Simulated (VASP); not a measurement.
# BaO (Fm-3m) in VASP: notebook

Runs on BaO. Level: PBE. Tasks: electric field gradients.

Everything below comes from runs of VASP 6.6.1. Logs are shortened: lines on timing, memory, paths and dates and some standing lists are left out, and cuts for length are marked.

## Step 1: The cell of the first run

Symmetry: Fm-3m, No. 225, cubic system. The conventional cell has a = 5.444 Å, b = 5.444 Å, c = 5.444 Å, α = 90.00°, β = 90.00°, γ = 90.00°. Ba (site symmetry m-3m) has 6 O at 2.72 Å within 3.6 Å. Within 3.6 Å of O (site symmetry m-3m) lie 6 Ba at 2.72 Å.

## Step 2: Electric field gradients, PBE (20.17 Å³/atom)

File INCAR:

```
SYSTEM = BaO
ALGO = Normal
EDIFF = 1E-8
ENCUT = 1000
GGA = PE
GGA_COMPAT = .FALSE.
ISIF = 2
ISMEAR = -1
LASPH = .TRUE.
LCHARG = .FALSE.
LEFG = .TRUE.
LREAL = .FALSE.
LWAVE = .FALSE.
NBANDS = 15
NELM = 120
PREC = Accurate
SIGMA = 0.02
```

File KPOINTS:

```
k-points
0
G
  8 8 8
  0 0 0
```

File POSCAR:

```
BaO
1.0
    0.0000000000      2.7222203229      2.7222203229
    2.7222203229      0.0000000000      2.7222203229
    2.7222203229      2.7222203229      0.0000000000
Ba O
1 1
Direct
    0.0000000000      0.0000000000      0.0000000000
    0.5000000000      0.5000000000      0.5000000000
```

Potentials or basis: VASP PAW PBE potentials, release 64 (Ba_sv, O_h).

The run is started by

```sh
$ cat potpaw_PBE.64/Ba_sv/POTCAR potpaw_PBE.64/O_h/POTCAR > POTCAR
$ mpirun -np 1 vasp_std > vasp.out
```

OUTCAR:

```text
SYSTEM = BaO
   EDIFF = 1E-8
   ENCUT = 1000
   GGA = PE
   ISIF = 2
   ISMEAR = -1
   LASPH = .TRUE.
   LREAL = .FALSE.
   NELM = 120
   PREC = Accurate

 ion  position               nearest neighbor table
   1  0.000  0.000  0.000-   2 2.72   2 2.72   2 2.72   2 2.72   2 2.72   2 2.72
   2  0.500  0.500  0.500-   1 2.72   1 2.72   1 2.72   1 2.72   1 2.72   1 2.72

  LATTYP: Found a face centered cubic cell.
 ALAT       =     5.4444406458

  Lattice vectors:

 A1 = (   0.0000000000,   2.7222203229,   2.7222203229)
 A2 = (   2.7222203229,   0.0000000000,   2.7222203229)
 A3 = (   2.7222203229,   2.7222203229,   0.0000000000)

Analysis of symmetry for initial positions (statically):
=====================================================================
 Subroutine PRICEL returns:
 Original cell was already a primitive cell.

 Routine SETGRP: Setting up the symmetry group for a
 face centered cubic supercell.

 Subroutine GETGRP returns: Found 48 space group operations
 (whereof 48 operations were pure point group operations)
 out of a pool of 48 trial point group operations.

The static configuration has the point symmetry O_h .

Analysis of symmetry for dynamics (positions and initial velocities):
=====================================================================
 Subroutine PRICEL returns:
 Original cell was already a primitive cell.

 Routine SETGRP: Setting up the symmetry group for a
 face centered cubic supercell.

 Subroutine GETGRP returns: Found 48 space group operations
 (whereof 48 operations were pure point group operations)
 out of a pool of 48 trial point group operations.

The dynamic configuration has the point symmetry O_h .

 Subroutine INISYM returns: Found 48 space group operations
 (whereof 48 operations are pure point group operations),
 and found     1 'primitive' translations

----------------------------------------------------------------------------------------

                                     Primitive cell

  volume of cell :      40.3459

  direct lattice vectors                    reciprocal lattice vectors
     0.000000000  2.722220323  2.722220323    -0.183673598  0.183673598  0.183673598
     2.722220323  0.000000000  2.722220323     0.183673598 -0.183673598  0.183673598
     2.722220323  2.722220323  0.000000000     0.183673598  0.183673598 -0.183673598

  length of vectors
     3.849800900  3.849800900  3.849800900     0.318132003  0.318132003  0.318132003

  position of ions in fractional coordinates (direct lattice)
     0.000000000  0.000000000  0.000000000
     0.500000000  0.500000000  0.500000000

  ion indices of the primitive-cell ions
   primitive index   ion index
                 1           1
                 2           2

----------------------------------------------------------------------------------------

 KPOINTS: k-points

Automatic generation of k-mesh.
 Grid dimensions read from file:
 generate k-points for:    8    8    8

 Generating k-lattice:

  Cartesian coordinates                     Fractional coordinates (reciprocal lattice)
    -0.022959200  0.022959200  0.022959200     0.125000000  0.000000000  0.000000000
     0.022959200 -0.022959200  0.022959200     0.000000000  0.125000000  0.000000000
     0.022959200  0.022959200 -0.022959200     0.000000000  0.000000000  0.125000000

  Length of vectors
     0.039766500  0.039766500  0.039766500

  Shift w.r.t. Gamma in fractional coordinates (k-lattice)
     0.000000000  0.000000000  0.000000000

 Subroutine IBZKPT returns following result:
 ===========================================

 Found     29 irreducible k-points:

 Following reciprocal coordinates:
            Coordinates               Weight
  0.000000  0.000000  0.000000      1.000000
  0.125000  0.000000  0.000000      8.000000
  0.250000  0.000000  0.000000      8.000000
  0.375000  0.000000  0.000000      8.000000
  0.500000  0.000000  0.000000      4.000000
  0.125000  0.125000  0.000000      6.000000
[... 16 lines left out ...]
  0.500000  0.250000  0.125000     48.000000
 -0.375000  0.250000  0.125000     24.000000
 [... further k-points ...]
   k-points           NKPTS =     29   k-points in BZ     NKDIM =     29   number of bands    NBANDS=     15
   number of dos      NEDOS =    301   number of ions     NIONS =      2
   total plane-waves  NPLWV =  64000
   dimension x,y,z NGX =    40 NGY =   40 NGZ =   40
   dimension x,y,z NGXF=    80 NGYF=   80 NGZF=   80
   ions per type =               1   1
   NGX,Y,Z   is equivalent  to a cutoff of  17.27, 17.27, 17.27 a.u.
   NGXF,Y,Z  is equivalent  to a cutoff of  34.55, 34.55, 34.55 a.u.
 SYSTEM =  BaO
   PREC   = accura    normal or accurate (medium, high low for compatibility)
   ISTART =      0    job   : 0-new  1-cont  2-samecut
   ICHARG =      2    charge: 1-file 2-atom 10-const
   ISPIN  =      1    spin polarized calculation?
   LNONCOLLINEAR =      F non collinear calculations
   LSORBIT =      F    spin-orbit coupling
   LASPH  =      T    aspherical Exc in radial PAW
   ENCUT  = 1000.0 eV  73.50 Ry    8.57 a.u.   9.93  9.93  9.93*2*pi/ulx,y,z
   NELM   =    120;   NELMIN=  2; NELMDL= -5     # of ELM steps
   EDIFF  = 0.1E-07   stopping-criterion for ELM
   LREAL  =      F    real-space projection
   EDIFFG = 0.1E-06   stopping-criterion for IOM
   NSW    =      0    number of steps for IOM
   IBRION =     -1    ionic relax: 0-MD 1-quasi-New 2-CG
   NFREE  =      0    steps in history (QN), initial steepest desc. (CG)
   ISIF   =      2    stress and relaxation
   ISYM   =      2    0-nonsym 1-usesym 2-fastsym
   POTIM  = 0.5000    time-step for ionic-motion
   TEBEG  =    0.0;   TEEND  =   0.0 temperature during run
   PSTRESS=    0.0 pullay stress
   NELECT =      16.0000    total number of electrons
   NUPDOWN=      -1.0000    fix difference up-down
   EMIN   =  10.00;   EMAX   =-10.00  energy-range for DOS
   EFERMI =   0.00;   METHOD = LEGACY
   ISMEAR =    -1;   SIGMA  =   0.02  broadening in eV -4-tet -1-fermi 0-gaus
   EFERMI_NEDOS =   21; number of points for ismear=-14 and -15
   IALGO  =     38    algorithm
   IMIX   =      4    mixing-type and parameters
     AMIX     =   0.40;   BMIX     =  1.00
     AMIX_MAG =   1.60;   BMIX_MAG =  1.00
  volume/ion in A,a.u.               =      20.17       136.13
  Fermi-wavevector in a.u.,A,eV,Ry     =   1.202767  2.272900 19.682852  1.446649
  Thomas-Fermi vector in A             =   2.338539
   LORBIT       =      0    0 simple, 1 ext, 2 COOP (PROOUT), +10 PAW based schemes
   GGA     = PE    functional components
   LHFCALC =     F    Hartree Fock is set to
   AEXX    =    0.0000 exact exchange contribution
   IVDW    =     0    specifies the selected vdW correction
   LEPSILON=     F    determine dielectric tensor
   LRPA    =     F    only Hartree local field effects (RPA)
 non-spin polarized calculation
  energy-cutoff  :     1000.00
  volume of cell :       40.35
 maximum number of plane-waves:      2922
   NGX = 19   NGY = 19   NGZ = 19

 number of electron      15.9999999 magnetization

 Free energy of the ion-electron system (eV)
  ---------------------------------------------------
  ext. energy  EPLUGINS =         0.00000000
  ---------------------------------------------------
  free energy    TOTEN  =       -11.72794397 eV

  energy without entropy =      -11.72794397  energy(sigma->0) =      -11.72794397

 E-fermi :   2.8236     XC(G=0):  -9.8624

 val. band max:        2.4489923695   @ k =   0.5000   0.5000   0.0000
 cond. band min:       4.2323150843   @ k =   0.5000   0.5000   0.0000
 fundamental gap:      1.7833227148
 Fermi energy:         2.8236367516

 k-point     1 :       0.0000    0.0000    0.0000
  band No.  band energies     occupation
      1     -23.4907      2.00000
      2     -12.7315      2.00000
      3      -7.8936      2.00000
      4      -7.8936      2.00000
      5      -7.8936      2.00000
      6       1.9614      2.00000
      7       1.9614      2.00000
      8       1.9614      2.00000
      9       6.2163      0.00000
     10       7.0856      0.00000
     11       7.0856      0.00000
     12       7.0856      0.00000
     13       9.4853      0.00000
     14       9.4853      0.00000
[... 401 lines left out ...]
      2     -13.4152      2.00000
      3      -8.6189      2.00000
      4      -8.6116      2.00000
      5      -8.0090      2.00000
      6       0.6949      2.00000
      7       1.3864      2.00000
      8       1.4382      2.00000
      9       7.3146      0.00000
     10       7.9436      0.00000
     11      10.4779      0.00000
     12      10.5880      0.00000
     13      12.8546      0.00000
     14      14.5812      0.00000
     15      15.0038      0.00000

 [... further k-points ...]

------------------------ aborting loop because EDIFF is reached ----------------------------------------

  FORCE on cell =-STRESS in cart. coord.  units (eV):
  Direction    XX          YY          ZZ          XY          YZ          ZX
  --------------------------------------------------------------------------------------
  -------------------------------------------------------------------------------------
  Total        1.9823408      1.9823408      1.9823408      0.0000000     -0.0000000      0.0000000
  in kB       78.7207259     78.7207259     78.7207259      0.0000000     -0.0000000      0.0000000
  external PRESSURE =      78.7207259 kB  Pullay stress =       0.0000000 kB

 VOLUME and BASIS-vectors are now :
 -----------------------------------------------------------------------------
  energy-cutoff  :     1000.00
  volume of cell :       40.35
      direct lattice vectors                 reciprocal lattice vectors
     0.000000000  2.722220323  2.722220323    -0.183673598  0.183673598  0.183673598
     2.722220323  0.000000000  2.722220323     0.183673598 -0.183673598  0.183673598
     2.722220323  2.722220323  0.000000000     0.183673598  0.183673598 -0.183673598

 POSITION                                       TOTAL-FORCE (eV/Angst)
 -----------------------------------------------------------------------------------
      0.00000      0.00000      0.00000         0.000000      0.000000     -0.000000
      2.72222      2.72222      2.72222        -0.000000     -0.000000      0.000000
 -----------------------------------------------------------------------------------
    total drift:                                0.000000     -0.000000      0.000000

  FREE ENERGIE OF THE ION-ELECTRON SYSTEM (eV)
  ---------------------------------------------------
  free  energy   TOTEN  =       -11.7279439685 eV

  energy  without entropy=      -11.7279439685  energy(sigma->0) =      -11.72794397

 Electric field gradients (V/A^2)
---------------------------------------------------------------------
 ion       V_xx      V_yy      V_zz      V_xy      V_xz      V_yz
---------------------------------------------------------------------
   1      -0.000     0.000     0.000     0.000     0.000     0.000
   2      -0.000    -0.000    -0.000    -0.004    -0.004    -0.004
---------------------------------------------------------------------

 Electric field gradients after diagonalization (V/A^2)
 (convention: |V_zz| > |V_xx| > |V_yy|)
----------------------------------------------------------------------
 ion       V_xx      V_yy      V_zz     asymmetry (V_yy - V_xx)/ V_zz
----------------------------------------------------------------------
   1      -0.000    -0.000     0.000       0.000
   2       0.004     0.004    -0.008       0.000
----------------------------------------------------------------------

           NMR quadrupolar parameters

 Cq : quadrupolar parameter    Cq=e*Q*V_zz/h
 eta: asymmetry parameters     (V_yy - V_xx)/ V_zz
 Q  : nuclear electric quadrupole moment in mb (millibarn)
----------------------------------------------------------------------
 ion       Cq(MHz)       eta       Q (mb)
----------------------------------------------------------------------
   1       0.000       0.000       1.000
   2      -0.000       0.000       1.000
----------------------------------------------------------------------
```

Wall time 58 s (1 thread of Intel Xeon Platinum 8259CL at 2.50GHz (Skylake/Cascade Lake), shared host); peak memory 0.26 GiB.

What came out:

```
Free energy                             : -11.7279 eV
Pressure                                : 7.9 GPa
Band gap on the k mesh                  : 1.78 eV
Largest electric field gradient by atom : under 0.05 V/Å² on every atom
```

Caveat: the cell stands under pressure; spin-orbit coupling is left out, which moves the levels of the heavy elements. A k mesh can miss the band edges.

## Step 3: Electric field gradients, PBE (22.04 Å³/atom)

This run uses another cell than the first one, of 22.04 Å³/atom.

File INCAR:

```
SYSTEM = BaO
PREC = Accurate ; ENCUT = 1000
EDIFF = 1E-8 ; ISMEAR = -1
SIGMA = 0.02 ; LREAL = .False.
LASPH = .True. ; NELM = 120
ALGO = Normal ; ISIF = 2
LWAVE = .False. ; LCHARG = .False.
GGA = PE ; LEFG = .True.
NBANDS = 15 ; GGA_COMPAT = .False.
```

File KPOINTS:

```
regular mesh
0
Gamma
  8 8 8
  0 0 0
```

File POSCAR:

```
BaO
1.0
    0.0000000000      2.8039352617      2.8039352617
    2.8039352617      0.0000000000      2.8039352617
    2.8039352617      2.8039352617      0.0000000000
Ba O
1 1
Direct
    0.0000000000      0.0000000000      0.0000000000
    0.5000000000      0.5000000000      0.5000000000
```

Potentials or basis: VASP PAW PBE potentials, release 64 (Ba_sv, O_h).

The run is started by

```sh
$ cat potpaw_PBE.64/Ba_sv/POTCAR potpaw_PBE.64/O_h/POTCAR > POTCAR
$ mpirun -np 1 vasp_std > vasp.out
```

OUTCAR:

```text
SYSTEM = BaO
   PREC = Accurate
   ENCUT = 1000
   EDIFF = 1E-8
   ISMEAR = -1
   LREAL = .False.
   LASPH = .True.
   NELM = 120
   ISIF = 2
   GGA = PE

 ion  position               nearest neighbor table
   1  0.000  0.000  0.000-   2 2.80   2 2.80   2 2.80   2 2.80   2 2.80   2 2.80
   2  0.500  0.500  0.500-   1 2.80   1 2.80   1 2.80   1 2.80   1 2.80   1 2.80

  LATTYP: Found a face centered cubic cell.
 ALAT       =     5.6078705234

  Lattice vectors:

 A1 = (   0.0000000000,   2.8039352617,   2.8039352617)
 A2 = (   2.8039352617,   0.0000000000,   2.8039352617)
 A3 = (   2.8039352617,   2.8039352617,   0.0000000000)

Analysis of symmetry for initial positions (statically):
=====================================================================
 Subroutine PRICEL returns:
 Original cell was already a primitive cell.

 Routine SETGRP: Setting up the symmetry group for a
 face centered cubic supercell.

[... 621 lines left out ...]
      direct lattice vectors                 reciprocal lattice vectors
     0.000000000  2.803935262  2.803935262    -0.178320807  0.178320807  0.178320807
     2.803935262  0.000000000  2.803935262     0.178320807 -0.178320807  0.178320807
     2.803935262  2.803935262  0.000000000     0.178320807  0.178320807 -0.178320807

 POSITION                                       TOTAL-FORCE (eV/Angst)
 -----------------------------------------------------------------------------------
      0.00000      0.00000      0.00000         0.000000     -0.000000      0.000000
      2.80394      2.80394      2.80394         0.000000      0.000000      0.000000
 -----------------------------------------------------------------------------------
    total drift:                               -0.000000     -0.000000     -0.000000

  FREE ENERGIE OF THE ION-ELECTRON SYSTEM (eV)
  ---------------------------------------------------
  free  energy   TOTEN  =       -11.8165205646 eV

  energy  without entropy=      -11.8165205646  energy(sigma->0) =      -11.81652056

 Electric field gradients (V/A^2)
---------------------------------------------------------------------
 ion       V_xx      V_yy      V_zz      V_xy      V_xz      V_yz
---------------------------------------------------------------------
   1       0.000    -0.000     0.000     0.000     0.000     0.000
   2      -0.000    -0.000    -0.000    -0.003    -0.003    -0.003
---------------------------------------------------------------------

 Electric field gradients after diagonalization (V/A^2)
 (convention: |V_zz| > |V_xx| > |V_yy|)
----------------------------------------------------------------------
 ion       V_xx      V_yy      V_zz     asymmetry (V_yy - V_xx)/ V_zz
----------------------------------------------------------------------
   1      -0.000    -0.000     0.000       0.000
   2       0.003     0.003    -0.005       0.000
----------------------------------------------------------------------

           NMR quadrupolar parameters

 Cq : quadrupolar parameter    Cq=e*Q*V_zz/h
 eta: asymmetry parameters     (V_yy - V_xx)/ V_zz
 Q  : nuclear electric quadrupole moment in mb (millibarn)
----------------------------------------------------------------------
 ion       Cq(MHz)       eta       Q (mb)
----------------------------------------------------------------------
   1       0.000       0.000       1.000
   2      -0.000       0.000       1.000
----------------------------------------------------------------------
```

It took 90 s on 1 thread of Intel Xeon Platinum 8375C at 2.90GHz (Ice Lake), shared host; peak memory 0.27 GiB.

Results:

- Free energy: -11.8165 eV
- Pressure: 0.3 GPa
- Band gap on the k mesh: 2.10 eV
- Largest electric field gradient by atom: under 0.05 V/Å² on every atom

Caveat: spin-orbit coupling is left out, which moves the levels of the heavy elements. A k mesh can miss the band edges.
